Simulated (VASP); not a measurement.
# Au (Fm-3m) in VASP: further runs

The runs below take Au through electric field gradients, with PBE.

All numbers are computed with VASP 6.6.1; they aren't measurements. Logs are shortened: lines on timing, memory, paths and dates and some standing lists are left out, and cuts for length are marked.

## 1. The cell of the first run

It takes space group Fm-3m (No. 225, cubic). Conventional cell: a = 4.157 Å, b = 4.157 Å, c = 4.157 Å, α = 90.00°, β = 90.00°, γ = 90.00°. Au (site symmetry m-3m) has 12 Au at 2.94 Å within 3.9 Å.

## 2. Electric field gradients, PBE

Contents of INCAR:

```
PREC = Accurate ; ENCUT = 520
EDIFF = 1E-8 ; ISMEAR = -1
SIGMA = 0.03 ; LREAL = False
LASPH = True ; NELM = 60
ALGO = Normal ; ISIF = 2
LWAVE = False ; LCHARG = False
GGA = PE ; LEFG = True
NBANDS = 12
```

Contents of KPOINTS:

```
regular mesh
0
Gamma
  14 14 14
```

Contents of POSCAR:

```
Au
1.0
    0.0000000000      2.0782666850      2.0782666850
    2.0782666850      0.0000000000      2.0782666850
    2.0782666850      2.0782666850      0.0000000000
Au
1
Direct
    0.0000000000      0.0000000000      0.0000000000
```

Potentials or basis: VASP PAW PBE potentials, release 64 (Au).

Launch:

```sh
> cat potpaw_PBE.64/Au/POTCAR > POTCAR
> mpirun -np 1 vasp_std > vasp.out
```

OUTCAR:

```text
PREC = Accurate
   ENCUT = 520
   EDIFF = 1E-8
   ISMEAR = -1
   LREAL = False
   LASPH = True
   NELM = 60
   ISIF = 2
   GGA = PE

 ion  position               nearest neighbor table
   1  0.000  0.000  0.000-

  LATTYP: Found a face centered cubic cell.
 ALAT       =     4.1565333700

  Lattice vectors:

 A1 = (   0.0000000000,   2.0782666850,   2.0782666850)
 A2 = (   2.0782666850,   0.0000000000,   2.0782666850)
 A3 = (   2.0782666850,   2.0782666850,   0.0000000000)

Analysis of symmetry for initial positions (statically):
=====================================================================
 Subroutine PRICEL returns:
 Original cell was already a primitive cell.

 Routine SETGRP: Setting up the symmetry group for a
 face centered cubic supercell.

 Subroutine GETGRP returns: Found 48 space group operations
 (whereof 48 operations were pure point group operations)
 out of a pool of 48 trial point group operations.

The static configuration has the point symmetry O_h .

Analysis of symmetry for dynamics (positions and initial velocities):
=====================================================================
 Subroutine PRICEL returns:
 Original cell was already a primitive cell.

 Routine SETGRP: Setting up the symmetry group for a
 face centered cubic supercell.

 Subroutine GETGRP returns: Found 48 space group operations
 (whereof 48 operations were pure point group operations)
 out of a pool of 48 trial point group operations.

The dynamic configuration has the point symmetry O_h .

 Subroutine INISYM returns: Found 48 space group operations
 (whereof 48 operations are pure point group operations),
 and found     1 'primitive' translations

----------------------------------------------------------------------------------------

                                     Primitive cell

  volume of cell :      17.9529

  direct lattice vectors                    reciprocal lattice vectors
     0.000000000  2.078266685  2.078266685    -0.240585101  0.240585101  0.240585101
     2.078266685  0.000000000  2.078266685     0.240585101 -0.240585101  0.240585101
     2.078266685  2.078266685  0.000000000     0.240585101  0.240585101 -0.240585101

  length of vectors
     2.939112932  2.939112932  2.939112932     0.416705618  0.416705618  0.416705618

  position of ions in fractional coordinates (direct lattice)
     0.000000000  0.000000000  0.000000000

  ion indices of the primitive-cell ions
   primitive index   ion index
                 1           1

----------------------------------------------------------------------------------------

 KPOINTS: regular mesh

Automatic generation of k-mesh.
 Grid dimensions read from file:
 generate k-points for:   14   14   14

 Generating k-lattice:

  Cartesian coordinates                     Fractional coordinates (reciprocal lattice)
    -0.017184650  0.017184650  0.017184650     0.071428571  0.000000000  0.000000000
     0.017184650 -0.017184650  0.017184650     0.000000000  0.071428571  0.000000000
     0.017184650  0.017184650 -0.017184650     0.000000000  0.000000000  0.071428571

  Length of vectors
     0.029764687  0.029764687  0.029764687

  Shift w.r.t. Gamma in fractional coordinates (k-lattice)
     0.000000000  0.000000000  0.000000000

 Subroutine IBZKPT returns following result:
 ===========================================

 Found    104 irreducible k-points:

 Following reciprocal coordinates:
            Coordinates               Weight
  0.000000  0.000000  0.000000      1.000000
  0.071429  0.000000  0.000000      8.000000
  0.142857  0.000000  0.000000      8.000000
  0.214286  0.000000  0.000000      8.000000
  0.285714  0.000000  0.000000      8.000000
  0.357143  0.000000  0.000000      8.000000
[... 16 lines left out ...]
  0.214286  0.142857  0.000000     24.000000
  0.285714  0.142857  0.000000     24.000000
 [... further k-points ...]
   k-points           NKPTS =    104   k-points in BZ     NKDIM =    104   number of bands    NBANDS=     12
   number of dos      NEDOS =    301   number of ions     NIONS =      1
   total plane-waves  NPLWV =  13824
   dimension x,y,z NGX =    24 NGY =   24 NGZ =   24
   dimension x,y,z NGXF=    48 NGYF=   48 NGZF=   48
   ions per type =               1
   NGX,Y,Z   is equivalent  to a cutoff of  13.58, 13.58, 13.58 a.u.
   NGXF,Y,Z  is equivalent  to a cutoff of  27.15, 27.15, 27.15 a.u.
 SYSTEM =  unknown system
   PREC   = accura    normal or accurate (medium, high low for compatibility)
   ISTART =      0    job   : 0-new  1-cont  2-samecut
   ICHARG =      2    charge: 1-file 2-atom 10-const
   ISPIN  =      1    spin polarized calculation?
   LNONCOLLINEAR =      F non collinear calculations
   LSORBIT =      F    spin-orbit coupling
   LASPH  =      T    aspherical Exc in radial PAW
   ENCUT  =  520.0 eV  38.22 Ry    6.18 a.u.   5.46  5.46  5.46*2*pi/ulx,y,z
   NELM   =     60;   NELMIN=  2; NELMDL= -5     # of ELM steps
   EDIFF  = 0.1E-07   stopping-criterion for ELM
   LREAL  =      F    real-space projection
   EDIFFG = 0.1E-06   stopping-criterion for IOM
   NSW    =      0    number of steps for IOM
   IBRION =     -1    ionic relax: 0-MD 1-quasi-New 2-CG
   NFREE  =      0    steps in history (QN), initial steepest desc. (CG)
   ISIF   =      2    stress and relaxation
   ISYM   =      2    0-nonsym 1-usesym 2-fastsym
   POTIM  = 0.5000    time-step for ionic-motion
   TEBEG  =    0.0;   TEEND  =   0.0 temperature during run
   PSTRESS=    0.0 pullay stress
   NELECT =      11.0000    total number of electrons
   NUPDOWN=      -1.0000    fix difference up-down
   EMIN   =  10.00;   EMAX   =-10.00  energy-range for DOS
   EFERMI =   0.00;   METHOD = LEGACY
   ISMEAR =    -1;   SIGMA  =   0.03  broadening in eV -4-tet -1-fermi 0-gaus
   EFERMI_NEDOS =   21; number of points for ismear=-14 and -15
   IALGO  =     38    algorithm
   IMIX   =      4    mixing-type and parameters
     AMIX     =   0.40;   BMIX     =  1.00
     AMIX_MAG =   1.60;   BMIX_MAG =  1.00
  volume/ion in A,a.u.               =      17.95       121.15
  Fermi-wavevector in a.u.,A,eV,Ry     =   1.390468  2.627604 26.305536  1.933402
  Thomas-Fermi vector in A             =   2.514400
   LORBIT       =      0    0 simple, 1 ext, 2 COOP (PROOUT), +10 PAW based schemes
   GGA     = PE    functional components
   LHFCALC =     F    Hartree Fock is set to
   AEXX    =    0.0000 exact exchange contribution
   IVDW    =     0    specifies the selected vdW correction
   LEPSILON=     F    determine dielectric tensor
   LRPA    =     F    only Hartree local field effects (RPA)
 non-spin polarized calculation
  energy-cutoff  :      520.00
  volume of cell :       17.95
 maximum number of plane-waves:       531
 NGX is ok and might be reduce to    24
   NGX = 11   NGY = 11   NGZ = 11

 number of electron      11.0000002 magnetization

 Free energy of the ion-electron system (eV)
  ---------------------------------------------------
  ext. energy  EPLUGINS =         0.00000000
  ---------------------------------------------------
  free energy    TOTEN  =        -3.21843078 eV

  energy without entropy =       -3.21777812  energy(sigma->0) =       -3.21810445

 E-fermi :   8.5452     XC(G=0): -12.4076

 val. band max:        8.4666527185   @ k =   0.5000   0.0714   0.0000
 cond. band min:       8.6124758463   @ k =   0.5000   0.3571   0.1429
 fundamental gap:      0.1458231278
 Fermi energy:         8.5452252769

 k-point     1 :       0.0000    0.0000    0.0000
  band No.  band energies     occupation
      1      -0.6881      2.00000
      2       4.2041      2.00000
      3       4.2041      2.00000
      4       4.2041      2.00000
      5       5.5853      2.00000
      6       5.5853      2.00000
      7      23.2094      0.00000
      8      26.9096      0.00000
      9      26.9096      0.00000
     10      26.9096      0.00000
     11      31.6508      0.00000
     12      35.7409      0.00000

 k-point     2 :       0.0714    0.0000    0.0000
  band No.  band energies     occupation
      1      -0.5186      2.00000
      2       4.1529      2.00000
      3       4.2601      2.00000
      4       4.2601      2.00000
      5       5.5615      2.00000
      6       5.5615      2.00000
      7      23.3874      0.00000
      8      25.8068      0.00000
      9      27.0927      0.00000
     10      27.0927      0.00000
     11      32.3532      0.00000
     12      34.2281      0.00000
[... 316 lines left out ...]
 k-point    24 :       0.2857    0.1429    0.0000
  band No.  band energies     occupation
      1       1.4435      2.00000
      2       3.5526      2.00000
      3       4.4725      2.00000
      4       4.8390      2.00000
      5       5.6416      2.00000
      6       6.1042      2.00000
      7      20.2726      0.00000
      8      24.5300      0.00000
      9      24.5651      0.00000
     10      26.4978      0.00000
     11      29.0644      0.00000
     12      32.6764      0.00000

 [... further k-points ...]

------------------------ aborting loop because EDIFF is reached ----------------------------------------

  FORCE on cell =-STRESS in cart. coord.  units (eV):
  Direction    XX          YY          ZZ          XY          YZ          ZX
  --------------------------------------------------------------------------------------
  -------------------------------------------------------------------------------------
  Total       -0.0249048     -0.0249048     -0.0249048      0.0000000     -0.0000000      0.0000000
  in kB       -2.2225896     -2.2225896     -2.2225896      0.0000000     -0.0000000      0.0000000
  external PRESSURE =      -2.2225896 kB  Pullay stress =       0.0000000 kB

 VOLUME and BASIS-vectors are now :
 -----------------------------------------------------------------------------
  energy-cutoff  :      520.00
  volume of cell :       17.95
      direct lattice vectors                 reciprocal lattice vectors
     0.000000000  2.078266685  2.078266685    -0.240585101  0.240585101  0.240585101
     2.078266685  0.000000000  2.078266685     0.240585101 -0.240585101  0.240585101
     2.078266685  2.078266685  0.000000000     0.240585101  0.240585101 -0.240585101

 POSITION                                       TOTAL-FORCE (eV/Angst)
 -----------------------------------------------------------------------------------
      0.00000      0.00000      0.00000        -0.000000     -0.000000      0.000000
 -----------------------------------------------------------------------------------
    total drift:                               -0.000000      0.000000      0.000000

  FREE ENERGIE OF THE ION-ELECTRON SYSTEM (eV)
  ---------------------------------------------------
  free  energy   TOTEN  =        -3.2184307838 eV

  energy  without entropy=       -3.2177781216  energy(sigma->0) =       -3.21810445

 Electric field gradients (V/A^2)
---------------------------------------------------------------------
 ion       V_xx      V_yy      V_zz      V_xy      V_xz      V_yz
---------------------------------------------------------------------
   1      -0.000     0.000     0.000    -0.000    -0.000    -0.000
---------------------------------------------------------------------

 Electric field gradients after diagonalization (V/A^2)
 (convention: |V_zz| > |V_xx| > |V_yy|)
----------------------------------------------------------------------
 ion       V_xx      V_yy      V_zz     asymmetry (V_yy - V_xx)/ V_zz
----------------------------------------------------------------------
   1       0.000     0.000    -0.000       0.000
----------------------------------------------------------------------

           NMR quadrupolar parameters

 Cq : quadrupolar parameter    Cq=e*Q*V_zz/h
 eta: asymmetry parameters     (V_yy - V_xx)/ V_zz
 Q  : nuclear electric quadrupole moment in mb (millibarn)
----------------------------------------------------------------------
 ion       Cq(MHz)       eta       Q (mb)
----------------------------------------------------------------------
   1      -0.000       0.000       1.000
----------------------------------------------------------------------
```

Run time: 20 s. Hardware: 1 thread of Intel Xeon 8259CL, shared host; peak memory 0.16 GiB.

Results:

| Item | Value |
| --- | --- |
| Free energy | -3.2184 eV |
| Pressure | -0.2 GPa |
| Band gap on the k mesh | zero (an odd number of electrons rules out a gap without spin polarisation) |
| Largest electric field gradient by atom | under 0.05 V/Å² on every atom |

Levels at points of the mesh, in eV from the Fermi level:
```
           k point  band 4  band 5  band 6  band 7  band 8  band 9
(0.00, 0.00, 0.00)   -4.34   -2.96   -2.96   14.66   18.36   18.36
(0.50, 0.00, 0.00)   -1.87   -1.87   -0.63    2.88   14.10   16.82
(0.50, 0.50, 0.00)   -1.57   -1.57    1.25    5.44    9.94    9.94
```

Caveat: spin-orbit coupling is left out, which moves the levels of the heavy elements.

(Part 1 of 2 ends here.)

The gap in the log of VASP goes by the Fermi energy; the results here count the filled bands.